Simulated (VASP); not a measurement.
# Si (Fmmm) in VASP: single point with LDA

Aim: the single point of Si with LDA.

All numbers are computed with VASP 6.6.1; they aren't measurements. Logs are shortened: lines on timing, memory, paths and dates and some standing lists are left out, and cuts for length are marked.

### 1 The cell of the first run

It takes space group Fmmm (No. 69, orthorhombic). The conventional cell has a = 4.845 Å, b = 5.320 Å, c = 9.286 Å, α = 90.00°, β = 90.00°, γ = 90.00°. Within 3.4 Å of Si (site symmetry mm2) lie 12 Si at 2.48 to 3.39 Å. Within 3.2 Å of Si (site symmetry m2m) lie 8 Si at 2.42 to 2.90 Å.

### 2 Single point, LDA

INCAR reads:

```
  PREC = Accurate
  ENCUT = 500
  EDIFF = 1E-6
  ISMEAR = 0
  SIGMA = 0.02
  LREAL = False
  LASPH = True
  NELM = 120
  ALGO = Normal
  ISIF = 2
  LWAVE = False
  LCHARG = True
  LELF = True
  LVHAR = True
  NBANDS = 16
  GGA_COMPAT = False
```

KPOINTS reads:

```
Automatic mesh
0
Gamma
  8 8 8
```

POSCAR reads:

```
Si
1.0
    0.0000000000      2.6598984800      4.6432435421
    2.4222677723      0.0000000000      4.6432435421
    2.4222677723      2.6598984800      0.0000000000
Si
4
Direct
    0.2202307000      0.2202307000      0.7797693000
    0.7797693000      0.7797693000      0.2202307000
    0.2726057200      0.7273942800      0.2726057200
    0.7273942800      0.2726057200      0.7273942800
```

Potentials or basis: VASP PAW LDA potentials, release 64 (Si).

The run is started by

```console
cat potpaw_LDA.64/Si/POTCAR > POTCAR
mpirun -np 1 vasp_std > vasp.out
```

OUTCAR:

```text
PREC = Accurate
   ENCUT = 500
   EDIFF = 1E-6
   ISMEAR = 0
   LREAL = False
   LASPH = True
   NELM = 120
   ISIF = 2

 ion  position               nearest neighbor table
   1  0.220  0.220  0.780-   2 2.48   2 2.48   3 2.51   4 2.51   2 2.72   2 2.72   4 2.87   3 2.87

   2  0.780  0.780  0.220-   1 2.48   1 2.48   3 2.51   4 2.51   1 2.72   1 2.72   4 2.87   3 2.87

   3  0.273  0.727  0.273-   4 2.42   4 2.43   4 2.43   2 2.51   1 2.51   1 2.87   2 2.87   4 2.90

   4  0.727  0.273  0.727-   3 2.42   3 2.43   3 2.43   2 2.51   1 2.51   2 2.87   1 2.87   3 2.90

  LATTYP: Found a face centered orthorhombic cell.
 ALAT       =     4.8445355446
 B/A-ratio  =     1.0981025758
 C/A-ratio  =     1.9168993598

  Lattice vectors:

 A1 = (   0.0000000000,   2.6598984800,   4.6432435421)
 A2 = (   2.4222677723,   0.0000000000,   4.6432435421)
 A3 = (   2.4222677723,   2.6598984800,   0.0000000000)

Analysis of symmetry for initial positions (statically):
=====================================================================
 Subroutine PRICEL returns:
 Original cell was already a primitive cell.

 Routine SETGRP: Setting up the symmetry group for a
 face centered orthorhombic supercell.

 Subroutine GETGRP returns: Found  8 space group operations
 (whereof  8 operations were pure point group operations)
 out of a pool of  8 trial point group operations.

The static configuration has the point symmetry D_2h.

Analysis of symmetry for dynamics (positions and initial velocities):
=====================================================================
 Subroutine PRICEL returns:
 Original cell was already a primitive cell.

 Routine SETGRP: Setting up the symmetry group for a
 face centered orthorhombic supercell.

 Subroutine GETGRP returns: Found  8 space group operations
 (whereof  8 operations were pure point group operations)
 out of a pool of  8 trial point group operations.

The dynamic configuration has the point symmetry D_2h.

 Subroutine INISYM returns: Found  8 space group operations
 (whereof  8 operations are pure point group operations),
 and found     1 'primitive' translations

----------------------------------------------------------------------------------------

                                     Primitive cell

  volume of cell :      59.8327

  direct lattice vectors                    reciprocal lattice vectors
     0.000000000  2.659898480  4.643243542    -0.206418137  0.187977099  0.107683346
     2.422267772  0.000000000  4.643243542     0.206418137 -0.187977099  0.107683346
     2.422267772  2.659898480  0.000000000     0.206418137  0.187977099 -0.107683346

  length of vectors
     5.351146654  5.237088099  3.597560435     0.299231582  0.299231582  0.299231582

  position of ions in fractional coordinates (direct lattice)
     0.220230700  0.220230700  0.779769300
     0.779769300  0.779769300  0.220230700
     0.272605720  0.727394280  0.272605720
     0.727394280  0.272605720  0.727394280

  ion indices of the primitive-cell ions
   primitive index   ion index
                 1           1
                 2           2
                 3           3
                 4           4

----------------------------------------------------------------------------------------

 KPOINTS: Automatic mesh

Automatic generation of k-mesh.
 Grid dimensions read from file:
 generate k-points for:    8    8    8

 Generating k-lattice:

  Cartesian coordinates                     Fractional coordinates (reciprocal lattice)
    -0.025802267  0.023497137  0.013460418     0.125000000  0.000000000 -0.000000000
     0.025802267 -0.023497137  0.013460418     0.000000000  0.125000000  0.000000000
     0.025802267  0.023497137 -0.013460418    -0.000000000  0.000000000  0.125000000

  Length of vectors
     0.037403948  0.037403948  0.037403948

  Shift w.r.t. Gamma in fractional coordinates (k-lattice)
     0.000000000  0.000000000  0.000000000

 Subroutine IBZKPT returns following result:
 ===========================================

 Found     95 irreducible k-points:

 Following reciprocal coordinates:
            Coordinates               Weight
  0.000000  0.000000  0.000000      1.000000
  0.125000 -0.000000 -0.000000      8.000000
  0.250000 -0.000000 -0.000000      8.000000
  0.375000 -0.000000 -0.000000      8.000000
  0.500000 -0.000000 -0.000000      4.000000
  0.125000  0.125000  0.000000      2.000000
[... 16 lines left out ...]
  0.250000 -0.000000  0.125000      8.000000
  0.375000 -0.000000  0.125000      8.000000
 [... further k-points ...]
   k-points           NKPTS =     95   k-points in BZ     NKDIM =     95   number of bands    NBANDS=     16
   number of dos      NEDOS =    301   number of ions     NIONS =      4
   total plane-waves  NPLWV =  44800
   dimension x,y,z NGX =    40 NGY =   40 NGZ =   28
   dimension x,y,z NGXF=    80 NGYF=   80 NGZF=   56
   ions per type =               4
   NGX,Y,Z   is equivalent  to a cutoff of  12.43, 12.70, 12.94 a.u.
   NGXF,Y,Z  is equivalent  to a cutoff of  24.85, 25.40, 25.88 a.u.
 SYSTEM =  unknown system
   PREC   = accura    normal or accurate (medium, high low for compatibility)
   ISTART =      0    job   : 0-new  1-cont  2-samecut
   ICHARG =      2    charge: 1-file 2-atom 10-const
   ISPIN  =      1    spin polarized calculation?
   LNONCOLLINEAR =      F non collinear calculations
   LSORBIT =      F    spin-orbit coupling
   LASPH  =      T    aspherical Exc in radial PAW
   ENCUT  =  500.0 eV  36.75 Ry    6.06 a.u.   9.76  9.55  6.56*2*pi/ulx,y,z
   NELM   =    120;   NELMIN=  2; NELMDL= -5     # of ELM steps
   EDIFF  = 0.1E-05   stopping-criterion for ELM
   LREAL  =      F    real-space projection
   EDIFFG = 0.1E-04   stopping-criterion for IOM
   NSW    =      0    number of steps for IOM
   IBRION =     -1    ionic relax: 0-MD 1-quasi-New 2-CG
   NFREE  =      0    steps in history (QN), initial steepest desc. (CG)
   ISIF   =      2    stress and relaxation
   ISYM   =      2    0-nonsym 1-usesym 2-fastsym
   POTIM  = 0.5000    time-step for ionic-motion
   TEBEG  =    0.0;   TEEND  =   0.0 temperature during run
   PSTRESS=    0.0 pullay stress
   NELECT =      16.0000    total number of electrons
   NUPDOWN=      -1.0000    fix difference up-down
   EMIN   =  10.00;   EMAX   =-10.00  energy-range for DOS
   EFERMI =   0.00;   METHOD = LEGACY
   ISMEAR =     0;   SIGMA  =   0.02  broadening in eV -4-tet -1-fermi 0-gaus
   EFERMI_NEDOS =   21; number of points for ismear=-14 and -15
   IALGO  =     38    algorithm
   IMIX   =      4    mixing-type and parameters
     AMIX     =   0.40;   BMIX     =  1.00
     AMIX_MAG =   1.60;   BMIX_MAG =  1.00
  volume/ion in A,a.u.               =      14.96       100.94
  Fermi-wavevector in a.u.,A,eV,Ry     =   1.054715  1.993123 15.135454  1.112424
  Thomas-Fermi vector in A             =   2.189886
   LORBIT       =      0    0 simple, 1 ext, 2 COOP (PROOUT), +10 PAW based schemes
   GGA     = CA    functional components
   LHFCALC =     F    Hartree Fock is set to
   AEXX    =    0.0000 exact exchange contribution
   IVDW    =     0    specifies the selected vdW correction
   LEPSILON=     F    determine dielectric tensor
   LRPA    =     F    only Hartree local field effects (RPA)
 non-spin polarized calculation
 Gauss-broadening in eV      SIGMA  =   0.02
  energy-cutoff  :      500.00
  volume of cell :       59.83
 maximum number of plane-waves:      1535
   NGX = 19   NGY = 19   NGZ = 13

 number of electron      16.0000000 magnetization

 Free energy of the ion-electron system (eV)
  ---------------------------------------------------
  ext. energy  EPLUGINS =         0.00000000
  ---------------------------------------------------
  free energy    TOTEN  =       -22.95520704 eV

  energy without entropy =      -22.95485945  energy(sigma->0) =      -22.95503324

 E-fermi :   9.2953     XC(G=0): -11.0620

 val. band max:        9.2931735645   @ k =   0.1250   0.0000   0.1250
 cond. band min:       9.2952653943   @ k =   0.3750  -0.0000  -0.0000
 fundamental gap:      0.0020918298
 Fermi energy:         9.2952545507

 k-point     1 :       0.0000    0.0000    0.0000
  band No.  band energies     occupation
      1      -4.5175      2.00000
      2       1.5743      2.00000
      3       2.5326      2.00000
      4       6.6272      2.00000
      5       7.0734      2.00000
      6       7.0848      2.00000
[... 8 lines left out ...]
     15      17.7141      0.00000
     16      17.8578      0.00000

 k-point     2 :       0.1250   -0.0000   -0.0000
  band No.  band energies     occupation
      1      -4.3173      2.00000
      2       1.3134      2.00000
      3       3.1465      2.00000
      4       4.8747      2.00000
      5       5.7186      2.00000
      6       6.8997      2.00000
[... 8 lines left out ...]
     15      17.1745      0.00000
     16      17.8391      0.00000

 k-point     3 :       0.2500   -0.0000   -0.0000
  band No.  band energies     occupation
      1      -3.7184      2.00000
      2       1.1461      2.00000
      3       2.4701      2.00000
      4       4.0720      2.00000
      5       4.5707      2.00000
      6       7.0875      2.00000
[... 8 lines left out ...]
     15      16.0377      0.00000
     16      17.3261      0.00000

 k-point     4 :       0.3750   -0.0000   -0.0000
  band No.  band energies     occupation
      1      -2.7261      2.00000
      2       0.4000      2.00000
      3       1.3119      2.00000
      4       2.8699      2.00000
      5       6.1393      2.00000
      6       7.4602      2.00000
[... 8 lines left out ...]
     15      16.8765      0.00000
     16      17.0703      0.00000
[... 324 lines left out ...]
 k-point    22 :       0.1250    0.0000    0.1250
  band No.  band energies     occupation
      1      -4.2002      2.00000
      2       1.8700      2.00000
      3       2.8133      2.00000
      4       4.9272      2.00000
      5       5.3836      2.00000
      6       6.1419      2.00000
[... 8 lines left out ...]
     15      17.5302      0.00000
     16      17.6491      0.00000

 k-point    23 :       0.2500   -0.0000    0.1250
  band No.  band energies     occupation
      1      -3.6842      2.00000
      2       1.8991      2.00000
      3       2.9916      2.00000
      4       3.7179      2.00000
      5       4.1457      2.00000
      6       6.2143      2.00000
[... 8 lines left out ...]
     15      16.0448      0.00000
     16      16.8438      0.00000

 k-point    24 :       0.3750   -0.0000    0.1250
  band No.  band energies     occupation
      1      -2.7735      2.00000
      2       0.9647      2.00000
      3       1.9699      2.00000
      4       2.7168      2.00000
      5       5.3424      2.00000
      6       6.9073      2.00000
[... 8 lines left out ...]
     15      16.4962      0.00000
     16      16.9183      0.00000

 [... further k-points ...]

------------------------ aborting loop because EDIFF is reached ----------------------------------------

  FORCE on cell =-STRESS in cart. coord.  units (eV):
  Direction    XX          YY          ZZ          XY          YZ          ZX
  --------------------------------------------------------------------------------------
  -------------------------------------------------------------------------------------
  Total       -0.0969700     -0.0989734     -0.5247748      0.0000000      0.0000000      0.0000000
  in kB       -2.5966259     -2.6502728    -14.0522191      0.0000000      0.0000000      0.0000000
  external PRESSURE =      -6.4330393 kB  Pullay stress =       0.0000000 kB

 VOLUME and BASIS-vectors are now :
 -----------------------------------------------------------------------------
  energy-cutoff  :      500.00
  volume of cell :       59.83
      direct lattice vectors                 reciprocal lattice vectors
     0.000000000  2.659898480  4.643243542    -0.206418137  0.187977099  0.107683346
     2.422267772  0.000000000  4.643243542     0.206418137 -0.187977099  0.107683346
     2.422267772  2.659898480  0.000000000     0.206418137  0.187977099 -0.107683346

 POSITION                                       TOTAL-FORCE (eV/Angst)
 -----------------------------------------------------------------------------------
      2.42227      2.65990      2.04517         0.000000      0.000000      0.080329
      2.42227      2.65990      7.24132         0.000000      0.000000     -0.080329
      2.42227      1.45021      4.64324         0.000000     -0.027282     -0.000000
      2.42227      3.86959      4.64324         0.000000      0.027282     -0.000000
 -----------------------------------------------------------------------------------
    total drift:                               -0.000000      0.000000     -0.000000

  FREE ENERGIE OF THE ION-ELECTRON SYSTEM (eV)
  ---------------------------------------------------
  free  energy   TOTEN  =       -22.9552070378 eV

  energy  without entropy=      -22.9548594463  energy(sigma->0) =      -22.95503324
```

It took 1.7 min on 1 thread of Intel Xeon 8481C, shared host; peak memory 0.2 GiB.

What came out:

- Free energy: -22.9552 eV
- Pressure: -0.6 GPa
- Largest force: 0.080 eV/Å
- Band gap on the k mesh: zero (bands 8 and 9 overlap by 3.71 eV)

Forces on the atoms (eV/Å):
```
Si   0.000  0.000  0.080
Si   0.000  0.000 -0.080
Si   0.000 -0.027  0.000
Si   0.000  0.027  0.000
```

Stress tensor (GPa, compression positive):
```
-0.26  0.00  0.00
 0.00 -0.27  0.00
 0.00  0.00 -1.41
```
